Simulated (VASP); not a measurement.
# LiF (Fm-3m) in VASP: single point with HSE06

Aim: the single point of LiF with HSE06.

Program: VASP 6.6.1. These are calculated values, not measurements. Logs are shortened: lines on timing, memory, paths and dates and some standing lists are left out, and cuts for length are marked.

**1. The cell of the first run**

It takes space group Fm-3m (No. 225, cubic). The conventional cell has a = 3.990 Å, b = 3.990 Å, c = 3.990 Å, α = 90.00°, β = 90.00°, γ = 90.00°. Li (site symmetry m-3m) has 6 F at 1.99 Å within 2.6 Å. F (site symmetry m-3m) has 6 Li at 1.99 Å within 2.6 Å.

**2. Single point, HSE06**

Contents of POSCAR:

```
LiF
1.0
    0.0000000000      1.9948691892      1.9948691892
    1.9948691892      0.0000000000      1.9948691892
    1.9948691892      1.9948691892      0.0000000000
Li F
1 1
Direct
    0.0000000000      0.0000000000      0.0000000000
    0.5000000000      0.5000000000      0.5000000000
```

Contents of INCAR.step1:

```
SYSTEM = LiF
  PREC = Accurate
  ENCUT = 520
  EDIFF = 1E-5
  ISMEAR = 0
  SIGMA = 0.01
  LREAL = .FALSE.
  LASPH = .TRUE.
  NELM = 100
  ALGO = Normal
  ISIF = 2
  LWAVE = .TRUE.
  LCHARG = .FALSE.
  NBANDS = 12
  GGA = PE
```

Contents of INCAR.step2:

```
SYSTEM = LiF
  PREC = Accurate
  ENCUT = 520
  EDIFF = 1E-7
  ISMEAR = 0
  SIGMA = 0.01
  LREAL = .FALSE.
  LASPH = .TRUE.
  NELM = 100
  ALGO = Normal
  ISIF = 2
  LWAVE = .FALSE.
  LCHARG = .FALSE.
  GGA = PE
  LHFCALC = .TRUE.
  HFSCREEN = 0.2079
  PRECFOCK = Normal
  NBANDS = 12
  ISTART = 1
```

Contents of KPOINTS:

```
Automatic mesh
0
G
  8 8 8
  0 0 0
```

Potentials or basis: VASP PAW PBE potentials, release 64 (Li_sv, F).

Command:

```console
> cat potpaw_PBE.64/Li_sv/POTCAR potpaw_PBE.64/F/POTCAR > POTCAR
> cp INCAR.step1 INCAR
> mpirun -np 1 vasp_std > vasp.out
> cp INCAR.step2 INCAR
> mpirun -np 1 vasp_std > vasp.out
```

OUTCAR:

```text
SYSTEM = LiF
   PREC = Accurate
   ENCUT = 520
   EDIFF = 1E-7
   ISMEAR = 0
   LREAL = .FALSE.
   LASPH = .TRUE.
   NELM = 100
   ISIF = 2
   GGA = PE
   LHFCALC = .TRUE.
   HFSCREEN = 0.2079
   PRECFOCK = Normal
   ISTART = 1

 ion  position               nearest neighbor table
   1  0.000  0.000  0.000-   2 1.99   2 1.99   2 1.99   2 1.99   2 1.99   2 1.99
   2  0.500  0.500  0.500-   1 1.99   1 1.99   1 1.99   1 1.99   1 1.99   1 1.99

  LATTYP: Found a face centered cubic cell.
 ALAT       =     3.9897383784

  Lattice vectors:

 A1 = (   0.0000000000,   1.9948691892,   1.9948691892)
 A2 = (   1.9948691892,   0.0000000000,   1.9948691892)
 A3 = (   1.9948691892,   1.9948691892,   0.0000000000)

Analysis of symmetry for initial positions (statically):
=====================================================================
 Subroutine PRICEL returns:
 Original cell was already a primitive cell.

 Routine SETGRP: Setting up the symmetry group for a
 face centered cubic supercell.

 Subroutine GETGRP returns: Found 48 space group operations
 (whereof 48 operations were pure point group operations)
 out of a pool of 48 trial point group operations.

The static configuration has the point symmetry O_h .

Analysis of symmetry for dynamics (positions and initial velocities):
=====================================================================
 Subroutine PRICEL returns:
 Original cell was already a primitive cell.

 Routine SETGRP: Setting up the symmetry group for a
 face centered cubic supercell.

 Subroutine GETGRP returns: Found 48 space group operations
 (whereof 48 operations were pure point group operations)
 out of a pool of 48 trial point group operations.

The dynamic configuration has the point symmetry O_h .

 Subroutine INISYM returns: Found 48 space group operations
 (whereof 48 operations are pure point group operations),
 and found     1 'primitive' translations

----------------------------------------------------------------------------------------

                                     Primitive cell

  volume of cell :      15.8772

  direct lattice vectors                    reciprocal lattice vectors
     0.000000000  1.994869189  1.994869189    -0.250643001  0.250643001  0.250643001
     1.994869189  0.000000000  1.994869189     0.250643001 -0.250643001  0.250643001
     1.994869189  1.994869189  0.000000000     0.250643001  0.250643001 -0.250643001

  length of vectors
     2.821171063  2.821171063  2.821171063     0.434126412  0.434126412  0.434126412

  position of ions in fractional coordinates (direct lattice)
     0.000000000  0.000000000  0.000000000
     0.500000000  0.500000000  0.500000000

  ion indices of the primitive-cell ions
   primitive index   ion index
                 1           1
                 2           2

----------------------------------------------------------------------------------------

 KPOINTS: Automatic mesh

Automatic generation of k-mesh.
 Grid dimensions read from file:
 generate k-points for:    8    8    8

 Generating k-lattice:

  Cartesian coordinates                     Fractional coordinates (reciprocal lattice)
    -0.031330375  0.031330375  0.031330375     0.125000000  0.000000000  0.000000000
     0.031330375 -0.031330375  0.031330375     0.000000000  0.125000000  0.000000000
     0.031330375  0.031330375 -0.031330375     0.000000000  0.000000000  0.125000000

  Length of vectors
     0.054265802  0.054265802  0.054265802

  Shift w.r.t. Gamma in fractional coordinates (k-lattice)
     0.000000000  0.000000000  0.000000000

 Subroutine IBZKPT returns following result:
 ===========================================

 Found     29 irreducible k-points:

 Following reciprocal coordinates:
            Coordinates               Weight
  0.000000  0.000000  0.000000      1.000000
  0.125000  0.000000  0.000000      8.000000
  0.250000  0.000000  0.000000      8.000000
  0.375000  0.000000  0.000000      8.000000
  0.500000  0.000000  0.000000      4.000000
  0.125000  0.125000  0.000000      6.000000
[... 16 lines left out ...]
  0.500000  0.250000  0.125000     48.000000
 -0.375000  0.250000  0.125000     24.000000
 [... further k-points ...]
   k-points           NKPTS =     29   k-points in BZ     NKDIM =    512   number of bands    NBANDS=     12
   number of dos      NEDOS =    301   number of ions     NIONS =      2
   total plane-waves  NPLWV =  13824
   dimension x,y,z NGX =    24 NGY =   24 NGZ =   24
   dimension x,y,z NGXF=    48 NGYF=   48 NGZF=   48
   ions per type =               1   1
   NGX,Y,Z   is equivalent  to a cutoff of  14.14, 14.14, 14.14 a.u.
   NGXF,Y,Z  is equivalent  to a cutoff of  28.29, 28.29, 28.29 a.u.
 SYSTEM =  LiF
   PREC   = accura    normal or accurate (medium, high low for compatibility)
   ISTART =      1    job   : 0-new  1-cont  2-samecut
   ICHARG =      0    charge: 1-file 2-atom 10-const
   ISPIN  =      1    spin polarized calculation?
   LNONCOLLINEAR =      F non collinear calculations
   LSORBIT =      F    spin-orbit coupling
   LASPH  =      T    aspherical Exc in radial PAW
   ENCUT  =  520.0 eV  38.22 Ry    6.18 a.u.   5.25  5.25  5.25*2*pi/ulx,y,z
   NELM   =    100;   NELMIN=  2; NELMDL=  0     # of ELM steps
   EDIFF  = 0.1E-06   stopping-criterion for ELM
   LREAL  =      F    real-space projection
   EDIFFG = 0.1E-05   stopping-criterion for IOM
   NSW    =      0    number of steps for IOM
   IBRION =     -1    ionic relax: 0-MD 1-quasi-New 2-CG
   NFREE  =      0    steps in history (QN), initial steepest desc. (CG)
   ISIF   =      2    stress and relaxation
   ISYM   =      3    0-nonsym 1-usesym 2-fastsym
   POTIM  = 0.5000    time-step for ionic-motion
   TEBEG  =    0.0;   TEEND  =   0.0 temperature during run
   PSTRESS=    0.0 pullay stress
   NELECT =      10.0000    total number of electrons
   NUPDOWN=      -1.0000    fix difference up-down
   EMIN   =  10.00;   EMAX   =-10.00  energy-range for DOS
   EFERMI =   0.00;   METHOD = LEGACY
   ISMEAR =     0;   SIGMA  =   0.01  broadening in eV -4-tet -1-fermi 0-gaus
   EFERMI_NEDOS =   21; number of points for ismear=-14 and -15
   IALGO  =     38    algorithm
   IMIX   =      1    mixing-type and parameters
     AMIX     =   0.40;   BMIX     =  1.00
     AMIX_MAG =   1.60;   BMIX_MAG =  1.00
  volume/ion in A,a.u.               =       7.94        53.57
  Fermi-wavevector in a.u.,A,eV,Ry     =   1.403300  2.651852 26.793271  1.969250
  Thomas-Fermi vector in A             =   2.525975
   LORBIT       =      0    0 simple, 1 ext, 2 COOP (PROOUT), +10 PAW based schemes
   GGA     = PE    functional components
   LHFCALC =     T    Hartree Fock is set to
   PRECFOCK=normal    Normal, Fast or Accurate (Low or Medium for compatibility)
   ENCUT4O =  -1.0   cutoff for four orbital integrals eV
   NKREDX  =     1    reduce k-point grid by
   NKREDY  =     1    reduce k-point grid by
   NKREDZ  =     1    reduce k-point grid by
   AEXX    =    0.2500 exact exchange contribution
   HFSCREEN=    0.2079 screening length (either q_TF or 0.3 A-1)
   HFSCREENC=   0.2079 screening length for correlation (either q_TF or 0.3 A-1)
   ENCUTFOCK=  -1.0 apply spherical cutoff to Coloumb kernel
   IVDW    =     0    specifies the selected vdW correction
   LEPSILON=     F    determine dielectric tensor
   LRPA    =     F    only Hartree local field effects (RPA)
 non-spin polarized calculation
 Gauss-broadening in eV      SIGMA  =   0.01
  energy-cutoff  :      520.00
  volume of cell :       15.88
 maximum number of plane-waves:       444
 NGX is ok and might be reduce to    24

 number of electron       9.9999997 magnetization

 Free energy of the ion-electron system (eV)
  ---------------------------------------------------
  ext. energy  EPLUGINS =         0.00000000
  ---------------------------------------------------
  free energy    TOTEN  =       -11.38603847 eV

  energy without entropy =      -11.38603847  energy(sigma->0) =      -11.38603847

 E-fermi :  -2.4550     XC(G=0):  -8.2754

 val. band max:       -2.5612689700   @ k =   0.0000   0.0000   0.0000
 cond. band min:       9.1056799409   @ k =   0.0000   0.0000   0.0000
 fundamental gap:     11.6669489109
 Fermi energy:        -2.4550015570

 k-point     1 :       0.0000    0.0000    0.0000
  band No.  band energies     occupation
      1     -45.4688      2.00000
      2     -24.2181      2.00000
      3      -2.5613      2.00000
      4      -2.5613      2.00000
      5      -2.5613      2.00000
      6       9.1057      0.00000
      7      24.4374      0.00000
      8      24.4374      0.00000
      9      24.4374      0.00000
     10      24.5697      0.00000
     11      24.5697      0.00000
     12      24.5697      0.00000

 k-point     2 :       0.1250    0.0000    0.0000
  band No.  band energies     occupation
      1     -45.4590      2.00000
      2     -24.1526      2.00000
      3      -3.0271      2.00000
      4      -2.6010      2.00000
      5      -2.6010      2.00000
      6       9.5569      0.00000
      7      20.8104      0.00000
      8      22.6720      0.00000
      9      22.6720      0.00000
     10      25.9983      0.00000
     11      26.0077      0.00000
     12      26.0077      0.00000

 k-point     3 :       0.2500    0.0000    0.0000
  band No.  band energies     occupation
      1     -45.4352      2.00000
      2     -23.9880      2.00000
      3      -4.0439      2.00000
      4      -2.6941      2.00000
      5      -2.6941      2.00000
      6      10.3825      0.00000
      7      18.1731      0.00000
      8      20.8062      0.00000
      9      20.8062      0.00000
     10      27.4701      0.00000
     11      27.9427      0.00000
     12      27.9427      0.00000
[... 286 lines left out ...]
 k-point    23 :       0.5000    0.2500    0.1250
  band No.  band energies     occupation
      1     -45.3994      2.00000
      2     -23.6784      2.00000
      3      -4.8652      2.00000
      4      -3.7708      2.00000
      5      -3.0192      2.00000
      6      12.3792      0.00000
      7      16.1486      0.00000
      8      19.3434      0.00000
      9      19.9074      0.00000
     10      26.1122      0.00000
     11      30.9836      0.00000
     12      33.6191      0.00000

 k-point    24 :      -0.3750    0.2500    0.1250
  band No.  band energies     occupation
      1     -45.3917      2.00000
      2     -23.6100      2.00000
      3      -5.1005      2.00000
      4      -3.8906      2.00000
      5      -3.0955      2.00000
      6      12.5531      0.00000
      7      16.0054      0.00000
      8      19.2285      0.00000
      9      19.5766      0.00000
     10      28.0975      0.00000
     11      29.2400      0.00000
     12      35.0223      0.00000

 [... further k-points ...]

------------------------ aborting loop because EDIFF is reached ----------------------------------------

  FORCE on cell =-STRESS in cart. coord.  units (eV):
  Direction    XX          YY          ZZ          XY          YZ          ZX
  --------------------------------------------------------------------------------------
  -------------------------------------------------------------------------------------
  Total        0.1107926      0.1107926      0.1107926     -0.0000000      0.0000000     -0.0000000
  in kB       11.1801585     11.1801585     11.1801585     -0.0000000      0.0000000     -0.0000000
  external PRESSURE =      11.1801585 kB  Pullay stress =       0.0000000 kB

 VOLUME and BASIS-vectors are now :
 -----------------------------------------------------------------------------
  energy-cutoff  :      520.00
  volume of cell :       15.88
      direct lattice vectors                 reciprocal lattice vectors
     0.000000000  1.994869189  1.994869189    -0.250643001  0.250643001  0.250643001
     1.994869189  0.000000000  1.994869189     0.250643001 -0.250643001  0.250643001
     1.994869189  1.994869189  0.000000000     0.250643001  0.250643001 -0.250643001

 POSITION                                       TOTAL-FORCE (eV/Angst)
 -----------------------------------------------------------------------------------
      0.00000      0.00000      0.00000        -0.000000     -0.000000     -0.000000
      1.99487      1.99487      1.99487         0.000000      0.000000      0.000000
 -----------------------------------------------------------------------------------
    total drift:                                0.000000      0.000000      0.000000

  FREE ENERGIE OF THE ION-ELECTRON SYSTEM (eV)
  ---------------------------------------------------
  free  energy   TOTEN  =       -11.3860384721 eV

  energy  without entropy=      -11.3860384721  energy(sigma->0) =      -11.38603847
```

It took 14 min on 1 thread of Intel Xeon Platinum 8259CL at 2.50GHz (Skylake/Cascade Lake), shared host; peak memory 0.24 GiB.

What came out:

```
Free energy            : -11.3860 eV
Band gap on the k mesh : 11.67 eV
```

Levels at points of the mesh, in eV from the valence-band top:
| k point | band 1 | band 2 | band 3 | band 4 | band 5 | band 6 | band 7 | band 8 | band 9 | band 10 |
| --- | --- | --- | --- | --- | --- | --- | --- | --- | --- | --- |
| (0.00, 0.00, 0.00) | -42.91 | -21.66 | 0.00 | 0.00 | 0.00 | 11.67 | 27.00 | 27.00 | 27.00 | 27.13 |
| (0.50, 0.00, 0.00) | -42.84 | -21.18 | -2.75 | -0.26 | -0.26 | 13.27 | 19.76 | 21.63 | 21.63 | 33.61 |
| (0.50, 0.50, 0.00) | -42.82 | -20.89 | -3.25 | -1.10 | -1.10 | 17.69 | 18.91 | 20.35 | 23.30 | 23.30 |

Caveat: the cutoff is under 1.25 times the usual one of these potentials, so pressure, stress and relaxed cells hold a basis-set (Pulay) error; the PAW data sets were made with another functional, which shifts forces and pressure a little. A k mesh can miss the band edges.
